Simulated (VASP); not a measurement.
# MgBrF in VASP: further runs, part 3 of 3

VASP 6.6.1. Earlier steps stand in the parts before.

**6. Single point, PBE**

This run uses another cell than the first one.

File INCAR:

```
  PREC = Accurate
  ENCUT = 520
  EDIFF = 1E-7
  ISMEAR = -1
  SIGMA = 0.02
  LREAL = False
  LASPH = True
  NELM = 60
  ALGO = Normal
  ISIF = 2
  LWAVE = False
  LCHARG = False
  LDIPOL = True
  IDIPOL = 3
  DIPOL = 0.5 0.5 0.310
  GGA = PE
  NBANDS = 15
```

File KPOINTS:

```
regular mesh
0
Gamma
  12 12 1
```

File POSCAR:

```
MgBrF
1.0
    3.5130062217      0.0000000000      0.0000000000
   -1.7565031108      3.0423526316      0.0000000000
    0.0000000000      0.0000000000     28.9875577360
Mg F Br
1 1 1
Direct
    0.0000000000      0.0000000000      0.3197496057
    0.3333333333      0.6666666667      0.3484434112
    0.6666666667      0.3333333333      0.2632410917
```

Potentials or basis: VASP PAW PBE potentials, release 64 (Mg, F, Br).

On the command line:

```console
> cat potpaw_PBE.64/Mg/POTCAR potpaw_PBE.64/F/POTCAR potpaw_PBE.64/Br/POTCAR > POTCAR
> mpirun -np 1 vasp_std > vasp.out
```

OUTCAR:

```text
PREC = Accurate
   ENCUT = 520
   EDIFF = 1E-7
   ISMEAR = -1
   LREAL = False
   LASPH = True
   NELM = 60
   ISIF = 2
   GGA = PE

 ion  position               nearest neighbor table
   1  0.000  0.000  0.320-   2 2.19   2 2.19   2 2.19   3 2.61   3 2.61   3 2.61
   2  0.333  0.667  0.348-   1 2.19   1 2.19   1 2.19
   3  0.667  0.333  0.263-   1 2.61   1 2.61   1 2.61

  LATTYP: Found a hexagonal cell.
 ALAT       =     3.5130062217
 C/A-ratio  =     8.2514962703

  Lattice vectors:

 A1 = (   3.5130062217,   0.0000000000,   0.0000000000)
 A2 = (  -1.7565031108,   3.0423526316,   0.0000000000)
 A3 = (   0.0000000000,   0.0000000000,  28.9875577360)

Analysis of symmetry for initial positions (statically):
=====================================================================
 Subroutine PRICEL returns:
 Original cell was already a primitive cell.

 Routine SETGRP: Setting up the symmetry group for a
 hexagonal supercell.

 Subroutine GETGRP returns: Found  6 space group operations
 (whereof  6 operations were pure point group operations)
 out of a pool of 24 trial point group operations.

The static configuration has the point symmetry C_3v.

Analysis of symmetry for dynamics (positions and initial velocities):
=====================================================================
 Subroutine PRICEL returns:
 Original cell was already a primitive cell.

 Routine SETGRP: Setting up the symmetry group for a
 hexagonal supercell.

 Subroutine GETGRP returns: Found  6 space group operations
 (whereof  6 operations were pure point group operations)
 out of a pool of 24 trial point group operations.

The dynamic configuration has the point symmetry C_3v.

 Subroutine INISYM returns: Found  6 space group operations
 (whereof  6 operations are pure point group operations),
 and found     1 'primitive' translations

----------------------------------------------------------------------------------------

                                     Primitive cell

  volume of cell :     309.8133

[... 125 lines left out ...]

 dipolmoment           0.000000      0.000000     -0.084422 electrons x Angstroem

 Free energy of the ion-electron system (eV)
  ---------------------------------------------------
  ext. energy  EPLUGINS =         0.00000000
  ---------------------------------------------------
  free energy    TOTEN  =       -11.82471906 eV

  energy without entropy =      -11.82471906  energy(sigma->0) =      -11.82471906

 E-fermi :  -4.1619     XC(G=0):  -1.9123

 val. band max:       -4.5572975865   @ k =   0.0000   0.0000   0.0000
 cond. band min:      -1.6686086180   @ k =   0.0000   0.0000   0.0000
 fundamental gap:      2.8886889685
 Fermi energy:        -4.1619313738

 k-point     1 :       0.0000    0.0000    0.0000
  band No.  band energies     occupation
      1     -27.5655      2.00000
      2     -18.8220      2.00000
      3      -9.3067      2.00000
      4      -9.0395      2.00000
      5      -9.0395      2.00000
      6      -7.0517      2.00000
      7      -4.5573      2.00000
      8      -4.5573      2.00000
      9      -1.6686      0.00000
     10       0.5974      0.00000
     11       0.9705      0.00000
     12       1.4839      0.00000
     13       1.8863      0.00000
     14       2.2795      0.00000
[... 311 lines left out ...]
      2     -17.9545      2.00000
      3      -9.8378      2.00000
      4      -9.7379      2.00000
      5      -9.0198      2.00000
      6      -7.5136      2.00000
      7      -6.9815      2.00000
      8      -6.1748      2.00000
      9       1.9123      0.00000
     10       3.0496      0.00000
     11       3.2015      0.00000
     12       3.7736      0.00000
     13       5.3624      0.00000
     14       5.5114      0.00000
     15       5.9585      0.00000

------------------------ aborting loop because EDIFF is reached ----------------------------------------

 vacuum level on the upper side and lower side of the slab       (xc-potential included)        -0.713         0.690

  FORCE on cell =-STRESS in cart. coord.  units (eV):
  Direction    XX          YY          ZZ          XY          YZ          ZX
  --------------------------------------------------------------------------------------
  -------------------------------------------------------------------------------------
  Total       -0.0932358     -0.0932358     -0.0917670     -0.0000000      0.0000000      0.0000000
  in kB       -0.4821621     -0.4821621     -0.4745662     -0.0000000      0.0000000      0.0000000
  external PRESSURE =      -0.4796302 kB  Pullay stress =       0.0000000 kB

 VOLUME and BASIS-vectors are now :
 -----------------------------------------------------------------------------
  energy-cutoff  :      520.00
  volume of cell :      309.81
      direct lattice vectors                 reciprocal lattice vectors
     3.513006222  0.000000000  0.000000000     0.284656484  0.164346498  0.000000000
    -1.756503111  3.042352632  0.000000000     0.000000000  0.328692996  0.000000000
     0.000000000  0.000000000 28.987557736     0.000000000  0.000000000  0.034497560

 POSITION                                       TOTAL-FORCE (eV/Angst)
 -----------------------------------------------------------------------------------
      0.00000      0.00000      9.26876         0.000000      0.000000     -0.013599
     -0.00000      2.02824     10.10052         0.000000      0.000000     -0.011334
      1.75650      1.01412      7.63072        -0.000000     -0.000000      0.024933
 -----------------------------------------------------------------------------------
    total drift:                               -0.000000      0.000000     -0.000395

  FREE ENERGIE OF THE ION-ELECTRON SYSTEM (eV)
  ---------------------------------------------------
  free  energy   TOTEN  =       -11.8247190638 eV

  energy  without entropy=      -11.8247190638  energy(sigma->0) =      -11.82471906

 vacuum level on the upper side and lower side of the slab         0.608         2.039
```

It took 3 min on 1 thread of Intel Xeon Platinum 8259CL at 2.50GHz (Skylake/Cascade Lake), shared host; peak memory 0.48 GiB.

Results:

```
Free energy            : -11.8247 eV
Largest force          : 0.025 eV/Å
Band gap on the k mesh : 2.89 eV
```

Forces in eV/Å, atoms in the order of the input:
```
Mg   0.000  0.000 -0.014
F    0.000  0.000 -0.011
Br   0.000  0.000  0.025
```

**7. The runs side by side**

| level | potentials or basis | cell | smearing | gap on the mesh (eV) | largest force (eV/Å) |
| --- | --- | --- | --- | --- | --- |
| LDA | VASP PAW LDA potentials, release 64 (Mg, F, Br) | a = 3.415, b = 3.415, c = 28.988 Å, angles 90.0, 90.0, 120.0°, 3 atoms, atomic positions A | fermi-dirac 0.02 eV | 2.50 | 0.03 |
| PBEsol | VASP PAW PBE potentials, release 64 (Mg, F, Br) | a = 3.467, b = 3.467, c = 28.988 Å, angles 90.0, 90.0, 120.0°, 3 atoms, atomic positions B | fermi-dirac 0.02 eV | 2.81 | 0.02 |
| PBE | VASP PAW PBE potentials, release 64 (Mg, F, Br) | a = 3.484, b = 3.484, c = 28.988 Å, angles 90.0, 90.0, 120.0°, 3 atoms, atomic positions C | fermi-dirac 0.02 eV | 2.88 | 0.18 |
| LDA | VASP PAW LDA potentials, release 64 (Mg, F, Br) | a = 3.484, b = 3.484, c = 28.988 Å, angles 90.0, 90.0, 120.0°, 3 atoms, atomic positions C | gaussian 0.01 eV | 2.72 | 0.27 |
| PBE | VASP PAW PBE potentials, release 64 (Mg, F, Br) | a = 3.513, b = 3.513, c = 28.988 Å, angles 90.0, 90.0, 120.0°, 3 atoms, atomic positions D | fermi-dirac 0.02 eV | 2.89 | 0.02 |

Alike in all rows: task single point; no spin polarisation; k mesh 12 × 12 × 1; cutoff (eV) 520.

Caveats: the PAW data sets were made with another functional, which shifts forces and pressure a little (at least some runs).

Total energies depend on the potentials used, so only differences within one code and one set of settings carry meaning.
